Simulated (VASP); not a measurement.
# SiC (P6_3mc) in VASP: single point with PBE

Aim: the single point of SiC with PBE.

Program: VASP 6.6.1. These are calculated values, not measurements. Logs are shortened: lines on timing, memory, paths and dates and some standing lists are left out, and cuts for length are marked.

## (1) The cell of the first run

The structure is hexagonal, space group P6_3mc (No. 186). The conventional cell has a = 3.076 Å, b = 3.076 Å, c = 5.047 Å, α = 90.00°, β = 90.00°, γ = 120.00°. Si (site symmetry 3m) has 4 C at 1.88 to 1.90 Å within 2.5 Å. Within 2.5 Å of C (site symmetry 3m) lie 4 Si at 1.88 to 1.90 Å.

## (2) Single point, PBE

INCAR

```
PREC = Accurate ; ENCUT = 600
EDIFF = 1E-6 ; ISMEAR = 0
SIGMA = 0.05 ; LREAL = False
LASPH = True ; NELM = 120
ALGO = Normal ; ISIF = 2
LWAVE = False ; LCHARG = False
GGA = PE ; NBANDS = 16
ISYM = 0 ; GGA_COMPAT = False
```

KPOINTS

```
regular mesh
0
Gamma
  8 8 6
```

POSCAR

```
SiC
1.0
    3.0762443214      0.0000000000      0.0000000000
   -1.5381221607      2.6641057306      0.0000000000
    0.0000000000      0.0000000000      5.0471969007
Si C
2 2
Direct
    0.3333333333      0.6666666667      0.0045775433
    0.6666666667      0.3333333333      0.5045775433
    0.3333333333      0.6666666667      0.3804224567
    0.6666666667      0.3333333333      0.8804224567
```

Potentials or basis: VASP PAW PBE potentials, release 64 (Si, C).

Run with:

```sh
> cat potpaw_PBE.64/Si/POTCAR potpaw_PBE.64/C/POTCAR > POTCAR
> mpirun -np 1 vasp_std > vasp.out
```

OUTCAR:

```text
PREC = Accurate
   ENCUT = 600
   EDIFF = 1E-6
   ISMEAR = 0
   LREAL = False
   LASPH = True
   NELM = 120
   ISIF = 2
   GGA = PE
   ISYM = 0

 ion  position               nearest neighbor table
   1  0.333  0.667  0.005-   4 1.88   4 1.88   4 1.88   3 1.90   2 3.09   2 3.09   2 3.09   2 3.09
                             2 3.09   2 3.09
   2  0.667  0.333  0.505-   3 1.88   3 1.88   3 1.88   4 1.90   1 3.09   1 3.09   1 3.09   1 3.09
                             1 3.09   1 3.09
   3  0.333  0.667  0.380-   2 1.88   2 1.88   2 1.88   1 1.90
   4  0.667  0.333  0.880-   1 1.88   1 1.88   1 1.88   2 1.90

IMPORTANT INFORMATION: All symmetrisations will be switched off!
NOSYMM: (Re-)initialisation of all symmetry stuff for point group C_1.

----------------------------------------------------------------------------------------

                                     Primitive cell

  volume of cell :      41.3640

  direct lattice vectors                    reciprocal lattice vectors
     3.076244321  0.000000000  0.000000000     0.325071709  0.187680239  0.000000000
    -1.538122161  2.664105731  0.000000000     0.000000000  0.375360478  0.000000000
     0.000000000  0.000000000  5.047196901     0.000000000  0.000000000  0.198129778

  length of vectors
     3.076244321  3.076244321  5.047196901     0.375360478  0.375360478  0.198129778

  position of ions in fractional coordinates (direct lattice)
     0.333333333  0.666666667  0.004577543
     0.666666667  0.333333333  0.504577543
     0.333333333  0.666666667  0.380422457
     0.666666667  0.333333333  0.880422457

  ion indices of the primitive-cell ions
   primitive index   ion index
                 1           1
                 2           2
                 3           3
                 4           4

----------------------------------------------------------------------------------------

 KPOINTS: regular mesh

Automatic generation of k-mesh.
 Grid dimensions read from file:
 generate k-points for:    8    8    6

 Generating k-lattice:

  Cartesian coordinates                     Fractional coordinates (reciprocal lattice)
     0.040633964  0.023460030  0.000000000     0.125000000  0.000000000  0.000000000
     0.000000000  0.046920060  0.000000000     0.000000000  0.125000000  0.000000000
     0.000000000  0.000000000  0.033021630     0.000000000  0.000000000  0.166666667

  Length of vectors
     0.046920060  0.046920060  0.033021630

  Shift w.r.t. Gamma in fractional coordinates (k-lattice)
     0.000000000  0.000000000  0.000000000

 Subroutine IBZKPT returns following result:
 ===========================================

 Found    196 irreducible k-points:

 Following reciprocal coordinates:
            Coordinates               Weight
  0.000000  0.000000  0.000000      1.000000
  0.125000  0.000000  0.000000      2.000000
  0.000000  0.125000  0.000000      2.000000
 -0.125000  0.125000  0.000000      2.000000
  0.250000  0.000000  0.000000      2.000000
  0.000000  0.250000  0.000000      2.000000
[... 16 lines left out ...]
  0.375000  0.125000  0.000000      2.000000
 -0.125000  0.500000  0.000000      2.000000
 [... further k-points ...]
   k-points           NKPTS =    196   k-points in BZ     NKDIM =    196   number of bands    NBANDS=     16
   number of dos      NEDOS =    301   number of ions     NIONS =      4
   total plane-waves  NPLWV =  31360
   dimension x,y,z NGX =    28 NGY =   28 NGZ =   40
   dimension x,y,z NGXF=    56 NGYF=   56 NGZF=   80
   ions per type =               2   2
   NGX,Y,Z   is equivalent  to a cutoff of  15.13, 15.13, 13.18 a.u.
   NGXF,Y,Z  is equivalent  to a cutoff of  30.26, 30.26, 26.35 a.u.
 SYSTEM =  unknown system
   PREC   = accura    normal or accurate (medium, high low for compatibility)
   ISTART =      0    job   : 0-new  1-cont  2-samecut
   ICHARG =      2    charge: 1-file 2-atom 10-const
   ISPIN  =      1    spin polarized calculation?
   LNONCOLLINEAR =      F non collinear calculations
   LSORBIT =      F    spin-orbit coupling
   LASPH  =      T    aspherical Exc in radial PAW
   ENCUT  =  600.0 eV  44.10 Ry    6.64 a.u.   6.14  6.14 10.08*2*pi/ulx,y,z
   NELM   =    120;   NELMIN=  2; NELMDL= -5     # of ELM steps
   EDIFF  = 0.1E-05   stopping-criterion for ELM
   LREAL  =      F    real-space projection
   EDIFFG = 0.1E-04   stopping-criterion for IOM
   NSW    =      0    number of steps for IOM
   IBRION =     -1    ionic relax: 0-MD 1-quasi-New 2-CG
   NFREE  =      0    steps in history (QN), initial steepest desc. (CG)
   ISIF   =      2    stress and relaxation
   ISYM   =      0    0-nonsym 1-usesym 2-fastsym
   POTIM  = 0.5000    time-step for ionic-motion
   TEBEG  =    0.0;   TEEND  =   0.0 temperature during run
   PSTRESS=    0.0 pullay stress
   NELECT =      16.0000    total number of electrons
   NUPDOWN=      -1.0000    fix difference up-down
   EMIN   =  10.00;   EMAX   =-10.00  energy-range for DOS
   EFERMI =   0.00;   METHOD = LEGACY
   ISMEAR =     0;   SIGMA  =   0.05  broadening in eV -4-tet -1-fermi 0-gaus
   EFERMI_NEDOS =   21; number of points for ismear=-14 and -15
   IALGO  =     38    algorithm
   IMIX   =      4    mixing-type and parameters
     AMIX     =   0.40;   BMIX     =  1.00
     AMIX_MAG =   1.60;   BMIX_MAG =  1.00
  volume/ion in A,a.u.               =      10.34        69.78
  Fermi-wavevector in a.u.,A,eV,Ry     =   1.192817  2.254098 19.358552  1.422813
  Thomas-Fermi vector in A             =   2.328847
   LORBIT       =      0    0 simple, 1 ext, 2 COOP (PROOUT), +10 PAW based schemes
   GGA     = PE    functional components
   LHFCALC =     F    Hartree Fock is set to
   AEXX    =    0.0000 exact exchange contribution
   IVDW    =     0    specifies the selected vdW correction
   LEPSILON=     F    determine dielectric tensor
   LRPA    =     F    only Hartree local field effects (RPA)
 non-spin polarized calculation
 Gauss-broadening in eV      SIGMA  =   0.05
  energy-cutoff  :      600.00
  volume of cell :       41.36
 maximum number of plane-waves:      1392
 NGX is ok and might be reduce to    28

 number of electron      16.0000000 magnetization

 Free energy of the ion-electron system (eV)
  ---------------------------------------------------
  ext. energy  EPLUGINS =         0.00000000
  ---------------------------------------------------
  free energy    TOTEN  =       -30.10513880 eV

  energy without entropy =      -30.10513880  energy(sigma->0) =      -30.10513880

 E-fermi :   8.4611     XC(G=0): -11.3500

 val. band max:        8.2588378475   @ k =   0.0000   0.0000   0.0000
 cond. band min:      10.7888879085   @ k =   0.3750   0.3750   0.0000
 fundamental gap:      2.5300500610
 Fermi energy:         8.4611379155

 k-point     1 :       0.0000    0.0000    0.0000
  band No.  band energies     occupation
      1      -7.3098      2.00000
      2      -3.7411      2.00000
      3      -0.4372      2.00000
      4       6.9407      2.00000
      5       6.9407      2.00000
      6       8.1498      2.00000
[... 8 lines left out ...]
     15      17.2149      0.00000
     16      19.5974      0.00000

 k-point     2 :       0.1250    0.0000    0.0000
  band No.  band energies     occupation
      1      -7.0393      2.00000
      2      -3.5117      2.00000
      3      -0.1893      2.00000
      4       5.5624      2.00000
      5       6.5086      2.00000
      6       7.2954      2.00000
[... 8 lines left out ...]
     15      17.8328      0.00000
     16      18.1154      0.00000

 k-point     3 :       0.0000    0.1250    0.0000
  band No.  band energies     occupation
      1      -7.0393      2.00000
      2      -3.5117      2.00000
      3      -0.1893      2.00000
      4       5.5624      2.00000
      5       6.5086      2.00000
      6       7.2954      2.00000
[... 8 lines left out ...]
     15      17.8328      0.00000
     16      18.1154      0.00000

 k-point     4 :      -0.1250    0.1250    0.0000
  band No.  band energies     occupation
      1      -7.0393      2.00000
      2      -3.5117      2.00000
      3      -0.1893      2.00000
      4       5.5624      2.00000
      5       6.5086      2.00000
      6       7.2954      2.00000
[... 8 lines left out ...]
     15      17.8328      0.00000
     16      18.1154      0.00000

 k-point     5 :       0.2500    0.0000    0.0000
  band No.  band energies     occupation
      1      -6.2459      2.00000
      2      -2.8799      2.00000
      3       0.4880      2.00000
      4       3.1475      2.00000
      5       5.2991      2.00000
      6       5.7357      2.00000
[... 8 lines left out ...]
     15      18.3223      0.00000
     16      19.0673      0.00000

 k-point     6 :       0.0000    0.2500    0.0000
  band No.  band energies     occupation
      1      -6.2459      2.00000
      2      -2.8799      2.00000
      3       0.4880      2.00000
      4       3.1475      2.00000
      5       5.2991      2.00000
      6       5.7357      2.00000
[... 8 lines left out ...]
     15      18.3223      0.00000
     16      19.0673      0.00000
[... 267 lines left out ...]
 k-point    21 :       0.1250    0.2500    0.0000
  band No.  band energies     occupation
      1      -5.4849      2.00000
      2      -2.3793      2.00000
      3       0.9339      2.00000
      4       2.3348      2.00000
      5       3.8164      2.00000
      6       4.8396      2.00000
[... 8 lines left out ...]
     15      18.5961      0.00000
     16      19.7133      0.00000

 k-point    22 :       0.3750   -0.1250    0.0000
  band No.  band energies     occupation
      1      -5.4849      2.00000
      2      -2.3793      2.00000
      3       0.9339      2.00000
      4       2.3348      2.00000
      5       3.8164      2.00000
      6       4.8396      2.00000
[... 8 lines left out ...]
     15      18.5961      0.00000
     16      19.7133      0.00000

 k-point    23 :       0.3750    0.1250    0.0000
  band No.  band energies     occupation
      1      -4.1756      2.00000
      2      -2.2578      2.00000
      3       0.6377      2.00000
      4       2.3545      2.00000
      5       2.7840      2.00000
      6       3.9874      2.00000
[... 8 lines left out ...]
     15      19.1783      0.00000
     16      20.1981      0.00000

 k-point    24 :      -0.1250    0.5000    0.0000
  band No.  band energies     occupation
      1      -4.1756      2.00000
      2      -2.2578      2.00000
      3       0.6377      2.00000
      4       2.3545      2.00000
      5       2.7840      2.00000
      6       3.9874      2.00000
[... 8 lines left out ...]
     15      19.1783      0.00000
     16      20.1981      0.00000

 [... further k-points ...]

------------------------ aborting loop because EDIFF is reached ----------------------------------------

  FORCE on cell =-STRESS in cart. coord.  units (eV):
  Direction    XX          YY          ZZ          XY          YZ          ZX
  --------------------------------------------------------------------------------------
  -------------------------------------------------------------------------------------
  Total        0.8275396      0.8275424      0.8407104     -0.0000013      0.0000008      0.0000004
  in kB       32.0536025     32.0537095     32.5637542     -0.0000490      0.0000292      0.0000145
  external PRESSURE =      32.2236888 kB  Pullay stress =       0.0000000 kB

 VOLUME and BASIS-vectors are now :
 -----------------------------------------------------------------------------
  energy-cutoff  :      600.00
  volume of cell :       41.36
      direct lattice vectors                 reciprocal lattice vectors
     3.076244321  0.000000000  0.000000000     0.325071709  0.187680239  0.000000000
    -1.538122161  2.664105731  0.000000000     0.000000000  0.375360478  0.000000000
     0.000000000  0.000000000  5.047196901     0.000000000  0.000000000  0.198129778

 POSITION                                       TOTAL-FORCE (eV/Angst)
 -----------------------------------------------------------------------------------
     -0.00000      1.77607      0.02310        -0.000000      0.000000     -0.000082
      1.53812      0.88804      2.54670         0.000000      0.000000     -0.000082
     -0.00000      1.77607      1.92007        -0.000001     -0.000001      0.000083
      1.53812      0.88804      4.44367         0.000001      0.000000      0.000081
 -----------------------------------------------------------------------------------
    total drift:                               -0.000000     -0.000001     -0.000224

  FREE ENERGIE OF THE ION-ELECTRON SYSTEM (eV)
  ---------------------------------------------------
  free  energy   TOTEN  =       -30.1051387981 eV

  energy  without entropy=      -30.1051387981  energy(sigma->0) =      -30.10513880
```

Run time: 2.4 min. Hardware: 1 thread of Intel Xeon (Emerald Rapids), shared host; peak memory 0.27 GiB.

What came out:

* Free energy: -30.1051 eV
* Pressure: 3.2 GPa
* Band gap on the k mesh: 2.53 eV (least direct gap 3.97 eV)

Caveat: the cell stands under pressure.
